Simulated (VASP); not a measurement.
Wanted: the native input for a VASP 6.6.1 run.

| Quantity | Value |
| --- | --- |
| Task | single point |
| Functional | HSE06 |
| Potentials or basis | VASP PAW PBE potentials, release 64 (Ca_sv, O) |
| Cutoff | 520 eV |
| k mesh | 6 × 6 × 6 |
| Occupations | gaussian, width 0.01 eV |
| Spin | no spin polarisation |
| Dipole correction | no |
| Grid for exact exchange (PRECFOCK) | Normal |
| Further INCAR settings | ALGO = Normal; EDIFF = 1e-06; NBANDS = 15 |
| Share of exact exchange | 0.25 |
| Screening parameter | 0.2079 1/Å |

CaO:

```
CELL_PARAMETERS angstrom
0.00000 2.30165 2.45125
2.30165 0.00000 2.45125
2.30165 2.30165 0.00000
ATOMIC_POSITIONS crystal
Ca 0.00000 0.00000 0.00000
O 0.50000 0.50000 0.50000
```

This cell differs from its parent crystal: epitaxial xy strain -4.0%.

These files were run (other wordings do the same):

POSCAR

```
CaO
1.0
    0.0000000000      2.3016481090      2.4512514326
    2.3016481090      0.0000000000      2.4512514326
    2.3016481090      2.3016481090      0.0000000000
Ca O
1 1
Direct
    0.0000000000      0.0000000000      0.0000000000
    0.5000000000      0.5000000000      0.5000000000
```

INCAR.step1

```
SYSTEM = CaO
PREC = Accurate
ENCUT = 520
EDIFF = 1E-5
ISMEAR = 0
SIGMA = 0.01
LREAL = .FALSE.
LASPH = .TRUE.
NELM = 60
ALGO = Normal
ISIF = 2
LWAVE = .TRUE.
LCHARG = .FALSE.
GGA = PE
NBANDS = 15
```

INCAR.step2

```
SYSTEM = CaO
PREC = Accurate
ENCUT = 520
EDIFF = 1E-6
ISMEAR = 0
SIGMA = 0.01
LREAL = .FALSE.
LASPH = .TRUE.
NELM = 60
ALGO = Normal
ISIF = 2
LWAVE = .FALSE.
LCHARG = .FALSE.
GGA = PE
LHFCALC = .TRUE.
HFSCREEN = 0.2079
PRECFOCK = Normal
ISTART = 1
NBANDS = 15
```

KPOINTS

```
Automatic mesh
0
G
  6 6 6
  0 0 0
```

Potentials or basis: VASP PAW PBE potentials, release 64 (Ca_sv, O).

The run is started by

```console
$ cat potpaw_PBE.64/Ca_sv/POTCAR potpaw_PBE.64/O/POTCAR > POTCAR
$ cp INCAR.step1 INCAR
$ mpirun -np 1 vasp_std > vasp.out
$ cp INCAR.step2 INCAR
$ mpirun -np 1 vasp_std > vasp.out
```

It gave:

| Item | Value |
| --- | --- |
| Pressure | 10.2 GPa |
| Band gap on the k mesh | 5.18 eV (least direct gap 5.61 eV) |

Caveat: the cell differs from its parent crystal (epitaxial xy strain -4.0%); the stress differs along the axes, from 1 to 15 GPa; the PAW data sets were made with another functional, which shifts forces and pressure a little.

Wall time 91 min on 1 thread of Intel Xeon 8259CL, with other jobs on the host, peak memory 0.28 GiB.
